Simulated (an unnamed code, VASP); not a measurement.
# Two plane-wave programs on Hf2ZrC3

```
Zr Hf C
1.0
     2.86217   -4.95732   -0.00136
     2.86217    4.95732   -0.00136
    -1.91057    0.00000    5.38399
Zr Hf C
2 4 6
Cartesian
  2.8622 -3.3060 -0.0014
  2.8622 3.3060 -0.0014
  2.8622 0.0000 -0.0014
  -0.9553 0.0000 2.6920
  1.9069 1.6549 2.6906
  1.9069 -1.6549 2.6906
  0.9633 0.0000 1.3568
  2.8504 0.0000 4.0245
  0.0030 -1.6440 4.0254
  3.8108 -1.6440 1.3558
  3.8108 1.6440 1.3558
  0.0030 1.6440 4.0254
```

Alike in both runs: functional PBE; k mesh 4 × 4 × 3; occupations gaussian, width 0.2 eV; no spin polarisation.

The unnamed code relaxed the structure, and its values are those at the end. VASP's run is a single point on that final structure, the one shown.

|  | VASP | unnamed code |
| --- | --- | --- |
| version | VASP 6.6.1 | unnamed code |
| potentials or method | VASP PAW PBE potentials, release 64 (Zr_sv, Hf_pv, C) | scalar-relativistic, plane waves, PAW |
| plane-wave cutoff (eV) | 520 | 420 |
| valence electrons in the cell | 88 | 152 |

|  | VASP | unnamed code | unnamed code less VASP |
| --- | --- | --- | --- |
| gap on the k mesh at the Fermi level (eV) | none | none | - |
| pressure (GPa) | -0.4 | -0.1 | +0.33 |
| rms of the force components (eV/Å) | 0.011 | 0.005 | -0.0059 |

A gap of «none» marks a metal or a gap that the smearing closes. With one functional, cell and mesh, what is left measures potentials, basis and numerics. VASP's potentials hold 88 valence electrons a cell and the unnamed code's 152, so a difference there can come from the potentials and not from the codes.

The k mesh is coarse, so the values compare programs but aren't converged. Spin-orbit coupling is off throughout.

Time and hardware:

|  | unnamed code | VASP |
| --- | --- | --- |
| wall time | 127 s | not given |
| run on | 1 thread | 1 core |
| processor | Arm Neoverse V1 | Intel Xeon 8259CL |
| launch command | `dft run input.yaml --threads 1 --pin off --max-ram 2560MiB --backend cpu --events-out ev --progress --plain --runs-dir out` | `mpirun -np 1 vasp_std > vasp.out` |

Each run was timed once on a shared host, so it is rough. The unnamed code's time covers its whole relaxation, of 5 steps. The unnamed code was a development build. These times show the scale of the cost.
